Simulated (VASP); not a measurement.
# Al (Fm-3m) in VASP: further runs, part 2 of 2

VASP 6.6.1. The steps go on from the part before.

## 3. Relaxation of cell and atoms, r2SCAN

This run uses another cell than the first one, of 16.60 Å³/atom.

Input file POSCAR:

```
Al
1.0
    0.0000000000      2.0248050000      2.0248050000
    2.0248050000      0.0000000000      2.0248050000
    2.0248050000      2.0248050000      0.0000000000
Al
1
Direct
    0.0000000000      0.0000000000      0.0000000000
```

Input file INCAR.step1:

```
  ALGO = Normal
  EDIFF = 1E-5
  EDIFFG = -0.005
  ENCUT = 550
  GGA = PE
  GGA_COMPAT = False
  IBRION = 2
  ISIF = 3
  ISMEAR = -1
  LASPH = True
  LCHARG = False
  LREAL = False
  LWAVE = True
  NELM = 120
  NELMIN = 4
  NSW = 100
  PREC = Accurate
  SIGMA = 0.05
```

Input file INCAR.step2:

```
  ALGO = Normal
  EDIFF = 1E-7
  EDIFFG = -0.002
  ENCUT = 550
  GGA_COMPAT = False
  IBRION = 2
  ISIF = 3
  ISMEAR = -1
  ISTART = 1
  LASPH = True
  LCHARG = False
  LMIXTAU = True
  LREAL = False
  LWAVE = False
  METAGGA = R2SCAN
  NELM = 120
  NELMIN = 4
  NSW = 100
  PREC = Accurate
  SIGMA = 0.05
```

Input file KPOINTS:

```
k-points
0
Gamma
  16 16 16
```

Potentials or basis: VASP PAW PBE potentials, release 64 (Al).

On the command line:

```console
cat potpaw_PBE.64/Al/POTCAR > POTCAR
cp INCAR.step1 INCAR
mpirun -np 1 vasp_std > vasp.out
cp INCAR.step2 INCAR
mpirun -np 1 vasp_std > vasp.out
```

OUTCAR:

```text
EDIFF = 1E-7
   EDIFFG = -0.002
   ENCUT = 550
   IBRION = 2
   ISIF = 3
   ISMEAR = -1
   ISTART = 1
   LASPH = True
   LREAL = False
   METAGGA = R2SCAN
   NELM = 120
   NELMIN = 4
   NSW = 100
   PREC = Accurate

 ion  position               nearest neighbor table
   1  0.000  0.000  0.000-

  LATTYP: Found a face centered cubic cell.
 ALAT       =     4.0496100000

  Lattice vectors:

 A1 = (   0.0000000000,   2.0248050000,   2.0248050000)
 A2 = (   2.0248050000,   0.0000000000,   2.0248050000)
 A3 = (   2.0248050000,   2.0248050000,   0.0000000000)

Analysis of symmetry for initial positions (statically):
=====================================================================
 Subroutine PRICEL returns:
 Original cell was already a primitive cell.

 Routine SETGRP: Setting up the symmetry group for a
 face centered cubic supercell.

 Subroutine GETGRP returns: Found 48 space group operations
 (whereof 48 operations were pure point group operations)
 out of a pool of 48 trial point group operations.

The static configuration has the point symmetry O_h .

Analysis of symmetry for dynamics (positions and initial velocities):
=====================================================================
 Subroutine PRICEL returns:
 Original cell was already a primitive cell.

 Routine SETGRP: Setting up the symmetry group for a
 face centered cubic supercell.

 Subroutine GETGRP returns: Found 48 space group operations
 (whereof 48 operations were pure point group operations)
 out of a pool of 48 trial point group operations.

The dynamic configuration has the point symmetry O_h .

 Subroutine INISYM returns: Found 48 space group operations
 (whereof 48 operations are pure point group operations),
 and found     1 'primitive' translations

[... 133 lines left out ...]
 number of electron       3.0000000 magnetization

 Free energy of the ion-electron system (eV)
  ---------------------------------------------------
  ext. energy  EPLUGINS =         0.00000000
  ---------------------------------------------------
  free energy    TOTEN  =        -6.73557540 eV

  energy without entropy =       -6.73335508  energy(sigma->0) =       -6.73446524

------------------------ aborting loop because EDIFF is reached ----------------------------------------

  FORCE on cell =-STRESS in cart. coord.  units (eV):
  Direction    XX          YY          ZZ          XY          YZ          ZX
  --------------------------------------------------------------------------------------
  -------------------------------------------------------------------------------------
  Total       -0.3924093     -0.3924093     -0.3924093      0.0000000      0.0000000     -0.0000000
  in kB      -37.8678120    -37.8678120    -37.8678120      0.0000000      0.0000000     -0.0000000
  external PRESSURE =     -37.8678120 kB  Pullay stress =       0.0000000 kB
[... 86 lines left out ...]
  FREE ENERGIE OF THE ION-ELECTRON SYSTEM (eV)
  ---------------------------------------------------
  free  energy   TOTEN  =        -6.7447009057 eV

  energy  without entropy=       -6.7424879431  energy(sigma->0) =       -6.74359442

[... ionic steps 4 to 14 ...]

--------------------------------------- Ionic step       15  -------------------------------------------

 number of electron       3.0000000 magnetization

------------------------ aborting loop because EDIFF is reached ----------------------------------------
[... 65 lines left out ...]
--------------------------------------- Ionic step       17  -------------------------------------------

 number of electron       3.0000000 magnetization

 Free energy of the ion-electron system (eV)
  ---------------------------------------------------
  ext. energy  EPLUGINS =         0.00000000
  ---------------------------------------------------
  free energy    TOTEN  =        -6.74470089 eV

  energy without entropy =       -6.74248756  energy(sigma->0) =       -6.74359422

 E-fermi :   8.4641     XC(G=0): -11.0523

 val. band max:        8.4412702892   @ k =  -0.3125   0.4375   0.1250
 cond. band min:       8.5650038469   @ k =   0.5000   0.2500   0.1250
 fundamental gap:      0.1237335577
 Fermi energy:         8.4640837924

 k-point     1 :       0.0000    0.0000    0.0000
  band No.  band energies     occupation
      1      -3.6898      2.00000
      2      21.9732      0.00000
      3      21.9732      0.00000
      4      21.9732      0.00000
      5      24.1934      0.00000
[... 177 lines left out ...]
 k-point    24 :      -0.0625    0.0625    0.0000
  band No.  band energies     occupation
      1      -3.3813      2.00000
      2      18.9694      0.00000
      3      19.9085      0.00000
      4      22.2733      0.00000
      5      24.4036      0.00000

 [... further k-points ...]

------------------------ aborting loop because EDIFF is reached ----------------------------------------

  FORCE on cell =-STRESS in cart. coord.  units (eV):
  Direction    XX          YY          ZZ          XY          YZ          ZX
  --------------------------------------------------------------------------------------
  -------------------------------------------------------------------------------------
  Total        0.0016534      0.0016534      0.0016534     -0.0000000     -0.0000000      0.0000000
  in kB        0.1669144      0.1669144      0.1669144     -0.0000000     -0.0000000      0.0000000
  external PRESSURE =       0.1669144 kB  Pullay stress =       0.0000000 kB
[... 16 lines left out ...]
  FREE ENERGIE OF THE ION-ELECTRON SYSTEM (eV)
  ---------------------------------------------------
  free  energy   TOTEN  =        -6.7447008885 eV

  energy  without entropy=       -6.7424875596  energy(sigma->0) =       -6.74359422

 reached required accuracy - stopping structural energy minimisation
```

Wall time 4.2 min (1 thread of Intel Xeon 8481C, shared host); peak memory 0.15 GiB.

Results:

```
Free energy                           : -6.7447 eV
Relaxed volume                        : 15.87 Å³/atom
Relaxed cell                          : a = 2.821 Å, b = 2.821 Å, c = 2.821 Å, α = 60.00°, β = 60.00°, γ = 60.00°
Space group after relaxing (to 0.1 Å) : Fm-3m (No. 225)
Energy gained by relaxing             : 9.1 meV/atom
Ionic steps                           : 17
Pressure after relaxing               : 0.0 GPa
Band gap on the k mesh                : zero (an odd number of electrons rules out a gap without spin polarisation)
```

The path:
| step | energy change (eV) | largest force (eV/Å) | pressure (GPa) | volume (Å³) |
| --- | --- | --- | --- | --- |
| 1 | 0.0000 | 0.0000 | -3.79 | 16.60 |
| 2 | -0.0084 | 0.0000 | 1.19 | 15.68 |
| 3 | -0.0091 | 0.0000 | 0.04 | 15.87 |
| 4 | -0.0091 | 0.0000 | -0.05 | 15.88 |
| 5 | -0.0091 | 0.0000 | -0.05 | 15.88 |
| 6 | -0.0091 | 0.0000 | -0.05 | 15.88 |
| 7 | -0.0091 | 0.0000 | -0.05 | 15.88 |
| 8 | -0.0091 | 0.0000 | -0.05 | 15.88 |
| 9 | -0.0091 | 0.0000 | -0.05 | 15.88 |
| 10 | -0.0091 | 0.0000 | -0.05 | 15.88 |
| 11 | -0.0091 | 0.0000 | -0.05 | 15.88 |
| 12 | -0.0091 | 0.0000 | -0.04 | 15.88 |
| 13 | -0.0091 | 0.0000 | -0.04 | 15.88 |
| 14 | -0.0091 | 0.0000 | -0.04 | 15.88 |
| 15 | -0.0091 | 0.0000 | -0.03 | 15.88 |
| 16 | -0.0091 | 0.0000 | -0.02 | 15.88 |
| 17 | -0.0091 | 0.0000 | 0.02 | 15.87 |

Final structure:
```yaml
crystal:
  lattice:
    - [0.00000, 1.99458, 1.99458]
    - [1.99458, 0.00000, 1.99458]
    - [1.99458, 1.99458, 0.00000]
  atoms:
    - { symbol: Al, position: [0.00000, 0.00000, 0.00000] }
```

Levels at points of the mesh, in eV from the Fermi level:
| k point | band 1 | band 2 | band 3 | band 4 |
| --- | --- | --- | --- | --- |
| (0.00, 0.00, 0.00) | -12.15 | 13.51 | 13.51 | 13.51 |
| (0.50, 0.00, 0.00) | -5.20 | -4.62 | 12.23 | 12.23 |
| (0.50, 0.50, 0.00) | -3.29 | -1.71 | 5.44 | 6.16 |

Caveat: the PAW data sets were made with another functional, which shifts forces and pressure a little.

The gap in the log of VASP goes by the Fermi energy; the results here count the filled bands.